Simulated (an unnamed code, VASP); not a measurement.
# One calculation of C, two programs

The input INCAR:

```
SYSTEM = C
ALGO = Normal
EDIFF = 1E-6
ENCUT = 520
ISIF = 2
ISMEAR = 0
LASPH = .True.
LCHARG = .False.
LREAL = .False.
LWAVE = .False.
NBANDS = 11
NELM = 80
PREC = Accurate
SIGMA = 0.05
```

KPOINTS

```
k-points
0
Gamma
  12 12 12
  0 0 0
```

The input POSCAR:

```
C
1.0
    0.0000000000      1.7348691297      1.8275720603
    1.7348691297      0.0000000000      1.8275720603
    1.7348691297      1.7348691297      0.0000000000
C
2
Direct
    0.5000000000      0.5000000000      0.5000000000
    0.7500000000      0.7500000000      0.7500000000
```

Input for the unnamed code:

```yaml
crystal:
  lattice:
    - [0.0, 1.7348691297, 1.8275720603]
    - [1.7348691297, 0.0, 1.8275720603]
    - [1.7348691297, 1.7348691297, 0.0]
  atoms:
    - { symbol: C, position: [0.5, 0.5, 0.5] }
    - { symbol: C, position: [0.75, 0.75, 0.75] }
basis:
  ecutwfc: 520.0
kpoints:
  mp_grid: { grid: [12, 12, 12] }
hamiltonian:
  xc: lda
  pseudopotentials: { kind: paw, paw: { folder: soft_1 } }
scf:
  occupations: { method: gaussian, width: 0.05 }
output:
  forces: true
  stress: true
  eigenvalues: true
```

Change from the starting cell: strain +e along x and -e along y +0.0000, strain +e along z and -e/2 along x and y +0.0350.

Alike in both runs: task single point; functional LDA; k mesh 12 × 12 × 12; occupations gaussian, width 0.05 eV; no spin polarisation.

```csv
,VASP,unnamed code
version,VASP 6.6.1,unnamed code
potentials or method,"VASP PAW LDA potentials, release 64 (C), cutoff 520 eV","scalar-relativistic, plane waves, PAW"
valence electrons in the cell,8,8
```

The unnamed code gave:

- gap on the k mesh at the Fermi level (eV): 3.54
- least direct gap on the mesh (eV): 5.16
- pressure (GPa): 0.5
- traceless stress, the component that is largest in VASP (GPa): -34.96

**Question.** Which values does VASP return?

**Answer.** gap on the k mesh at the Fermi level (eV): 3.53; least direct gap on the mesh (eV): 5.16; pressure (GPa): 2.2; traceless stress, the component that is largest in VASP (GPa): -34.91.

LDA's correlation is that of Perdew and Zunger in VASP and of Perdew and Wang (1992) in the unnamed code.

Run times:

|  | unnamed code | VASP |
| --- | --- | --- |
| wall time | 1.1 s | not given |
| run on | 1 thread | 1 core |
| processor | Arm Neoverse V2 | Intel Xeon 8259CL |
| launch command | `dft run input.yaml --threads 1 --pin off --max-ram 2048MiB --backend cpu --events-out ev --progress --plain --runs-dir out` | `mpirun -np 1 vasp_std > vasp.out` |

Each run was timed once on a shared host, so it is rough. A run may also have computed things that aren't shown. The unnamed code was a development build. These times show the scale of the cost.
